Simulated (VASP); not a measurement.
# NiO (Fm-3m) in VASP: notebook, part 2 of 2

VASP 6.6.1.

### 4 Single point, PBE

INCAR

```
PREC     = Accurate       # precision mode
ENCUT    = 520            # plane-wave cutoff, eV
EDIFF    = 1E-7           # SCF threshold, eV
ISMEAR   = -1             # smearing method
SIGMA    = 0.03           # smearing width, eV
LREAL    = F              # projectors in reciprocal space
LASPH    = T              # aspherical terms in the spheres
NELM     = 100            # most SCF steps
ALGO     = Normal         # electronic algorithm
ISIF     = 2              # what is computed and relaxed
LWAVE    = F              # write WAVECAR
LCHARG   = F              # write CHGCAR
GGA      = PE             # functional
NBANDS   = 15             # bands
```

KPOINTS

```
Automatic mesh
0
Gamma
  8 8 8
```

POSCAR

```
NiO
1.0
    0.0000000000      2.0893000000      2.0893000000
    2.0893000000      0.0000000000      2.0893000000
    2.0893000000      2.0893000000      0.0000000000
O Ni
1 1
Direct
    0.5000000000      0.5000000000      0.5000000000
    0.0000000000      0.0000000000      0.0000000000
```

Potentials or basis: VASP PAW PBE potentials, release 64 (O, Ni).

Command:

```console
> cat potpaw_PBE.64/O/POTCAR potpaw_PBE.64/Ni/POTCAR > POTCAR
> mpirun -np 1 vasp_std > vasp.out
```

OUTCAR:

```text
PREC = Accurate
   ENCUT = 520
   EDIFF = 1E-7
   ISMEAR = -1
   LREAL = F
   LASPH = T
   NELM = 100
   ISIF = 2
   GGA = PE

 ion  position               nearest neighbor table
   1  0.500  0.500  0.500-   2 2.09   2 2.09   2 2.09   2 2.09   2 2.09   2 2.09
   2  0.000  0.000  0.000-   1 2.09   1 2.09   1 2.09   1 2.09   1 2.09   1 2.09

  LATTYP: Found a face centered cubic cell.
 ALAT       =     4.1786000000

  Lattice vectors:

 A1 = (   0.0000000000,   2.0893000000,   2.0893000000)
 A2 = (   2.0893000000,   0.0000000000,   2.0893000000)
 A3 = (   2.0893000000,   2.0893000000,   0.0000000000)

Analysis of symmetry for initial positions (statically):
=====================================================================
 Subroutine PRICEL returns:
 Original cell was already a primitive cell.

 Routine SETGRP: Setting up the symmetry group for a
 face centered cubic supercell.

 Subroutine GETGRP returns: Found 48 space group operations
 (whereof 48 operations were pure point group operations)
 out of a pool of 48 trial point group operations.

The static configuration has the point symmetry O_h .

Analysis of symmetry for dynamics (positions and initial velocities):
=====================================================================
 Subroutine PRICEL returns:
 Original cell was already a primitive cell.

 Routine SETGRP: Setting up the symmetry group for a
 face centered cubic supercell.

 Subroutine GETGRP returns: Found 48 space group operations
 (whereof 48 operations were pure point group operations)
 out of a pool of 48 trial point group operations.

The dynamic configuration has the point symmetry O_h .

 Subroutine INISYM returns: Found 48 space group operations
 (whereof 48 operations are pure point group operations),
 and found     1 'primitive' translations

----------------------------------------------------------------------------------------

                                     Primitive cell

  volume of cell :      18.2403
[... 118 lines left out ...]
   LEPSILON=     F    determine dielectric tensor
   LRPA    =     F    only Hartree local field effects (RPA)
 non-spin polarized calculation
  energy-cutoff  :      520.00
  volume of cell :       18.24
 maximum number of plane-waves:       531
 NGX is ok and might be reduce to    24
   NGX = 11   NGY = 11   NGZ = 11

 number of electron      16.0000004 magnetization

 Free energy of the ion-electron system (eV)
  ---------------------------------------------------
  ext. energy  EPLUGINS =         0.00000000
  ---------------------------------------------------
  free energy    TOTEN  =       -11.36347475 eV

  energy without entropy =      -11.35399850  energy(sigma->0) =      -11.35873663

 E-fermi :   7.9023     XC(G=0): -12.6794

 val. band max:        7.8998374854   @ k =  -0.3750   0.3750   0.0000
 cond. band min:       7.9042974794   @ k =  -0.2500   0.5000   0.2500
 fundamental gap:      0.0044599939
 Fermi energy:         7.9023488689

 k-point     1 :       0.0000    0.0000    0.0000
  band No.  band energies     occupation
      1     -12.5920      2.00000
      2       4.7399      2.00000
      3       4.7399      2.00000
      4       4.7399      2.00000
      5       5.9837      2.00000
      6       5.9837      2.00000
      7       5.9837      2.00000
      8       6.3055      2.00000
      9       6.3055      2.00000
     10       9.4768      0.00000
     11      25.6914      0.00000
     12      26.9391      0.00000
     13      26.9391      0.00000
     14      26.9391      0.00000
[... 401 lines left out ...]
      2       0.4268      2.00000
      3       2.0910      2.00000
      4       2.5227      2.00000
      5       6.6163      2.00000
      6       6.7608      2.00000
      7       7.0917      2.00000
      8       7.9900      0.10219
      9       8.5907      0.00000
     10      15.7719      0.00000
     11      17.2866      0.00000
     12      19.6899      0.00000
     13      22.6697      0.00000
     14      30.0430      0.00000
     15      31.0720      0.00000

 [... further k-points ...]

------------------------ aborting loop because EDIFF is reached ----------------------------------------

  FORCE on cell =-STRESS in cart. coord.  units (eV):
  Direction    XX          YY          ZZ          XY          YZ          ZX
  --------------------------------------------------------------------------------------
  -------------------------------------------------------------------------------------
  Total       -0.2352196     -0.2352196     -0.2352196      0.0000000      0.0000000     -0.0000000
  in kB      -20.6610129    -20.6610129    -20.6610129      0.0000000      0.0000000     -0.0000000
  external PRESSURE =     -20.6610129 kB  Pullay stress =       0.0000000 kB

 VOLUME and BASIS-vectors are now :
 -----------------------------------------------------------------------------
  energy-cutoff  :      520.00
  volume of cell :       18.24
      direct lattice vectors                 reciprocal lattice vectors
     0.000000000  2.089300000  2.089300000    -0.239314603  0.239314603  0.239314603
     2.089300000  0.000000000  2.089300000     0.239314603 -0.239314603  0.239314603
     2.089300000  2.089300000  0.000000000     0.239314603  0.239314603 -0.239314603

 POSITION                                       TOTAL-FORCE (eV/Angst)
 -----------------------------------------------------------------------------------
      2.08930      2.08930      2.08930         0.000000      0.000000      0.000000
      0.00000      0.00000      0.00000         0.000000     -0.000000     -0.000000
 -----------------------------------------------------------------------------------
    total drift:                                0.000000     -0.000000     -0.000000

  FREE ENERGIE OF THE ION-ELECTRON SYSTEM (eV)
  ---------------------------------------------------
  free  energy   TOTEN  =       -11.3634747532 eV

  energy  without entropy=      -11.3539984972  energy(sigma->0) =      -11.35873663
```

OSZICAR:

```text
N       E                     dE             d eps       ncg     rms          rms(c)
DAV:   1     0.794151553276E+02    0.79415E+02   -0.76487E+03   910   0.136E+03
DAV:   2    -0.933037453828E+01   -0.88746E+02   -0.77322E+02   940   0.258E+02
DAV:   3    -0.135448526495E+02   -0.42145E+01   -0.40982E+01  1059   0.610E+01
DAV:   4    -0.135846494241E+02   -0.39797E-01   -0.39783E-01  1039   0.578E+00
DAV:   5    -0.135855658273E+02   -0.91640E-03   -0.91640E-03  1118   0.904E-01    0.128E+01
DAV:   6    -0.129427828112E+02    0.64278E+00   -0.13366E+01   900   0.687E+01    0.149E+01
DAV:   7    -0.114293624719E+02    0.15134E+01   -0.56030E+00   912   0.597E+01    0.488E+00
DAV:   8    -0.113665296149E+02    0.62833E-01   -0.39546E-01  1089   0.108E+01    0.185E+00
DAV:   9    -0.113642938129E+02    0.22358E-02   -0.28546E-02   975   0.219E+00    0.264E-01
DAV:  10    -0.113635511753E+02    0.74264E-03   -0.41671E-03  1088   0.141E+00    0.104E-01
DAV:  11    -0.113634804835E+02    0.70692E-04   -0.55226E-04  1296   0.354E-01    0.401E-02
DAV:  12    -0.113634742658E+02    0.62177E-05   -0.35221E-05  1144   0.852E-02    0.453E-03
DAV:  13    -0.113634747147E+02   -0.44891E-06   -0.16466E-06  1260   0.154E-02    0.129E-03
DAV:  14    -0.113634747532E+02   -0.38539E-07   -0.12413E-07   724   0.716E-03
   1 F= -.11363475E+02 E0= -.11358737E+02  d E =-.947626E-02
```

stdout:

```text
POSCAR found type information on POSCAR O Ni
 POSCAR found :  2 types and       2 ions
 scaLAPACK will be used
 LDA part: xc-table for (Slater+PW92), standard interpolation
 POSCAR, INCAR and KPOINTS ok, starting setup
 FFT: planning ... GRIDC
 FFT: planning ... GRID_SOFT
 FFT: planning ... GRID
 WAVECAR not read
 entering main loop
```

Run time: 14 s. Hardware: 1 thread of AMD EPYC 7R43 (Zen 3), shared host; peak memory 0.1 GiB.

What came out:

- Free energy: -11.3635 eV
- Pressure: -2.1 GPa
- Band gap on the k mesh: zero (band 8 reaches 9.12 eV, above the bottom of band 9 at 6.31 eV)

Caveat: the run has no spin polarisation; semilocal functionals often make such compounds metallic where correlation or magnetic order opens a gap, which also shifts bond lengths. Spin polarisation is off, so any magnetic state and its effect on volume and gap are missing.

### 5 Against experiment

Step 3. A measured gap of NiO is 4.3 eV (quoted in “Local correlations, non-local screening, multiplets, and band formation in NiO”, 2012, arxiv:1210.6675); the calculated 0.00 eV misses it by -4.30 eV. So large a miss can be the level of theory's own, or it may mean another phase, state or a wrong row. The value is that of PBE on a finite k mesh, which can miss the band edges, without temperature or zero-point motion. Semilocal functionals fall short of measured gaps as a rule.

Step 4. Measured gap of NiO: 4.3 eV (quoted in “Local correlations, non-local screening, multiplets, and band formation in NiO”, 2012, arxiv:1210.6675). This calculation gives 0.00 eV (-4.30 eV). So large a miss can be the level of theory's own, or it may mean another phase, state or a wrong row. The value is that of PBE on a finite k mesh, which can miss the band edges, without temperature or zero-point motion. Semilocal functionals fall short of measured gaps as a rule.
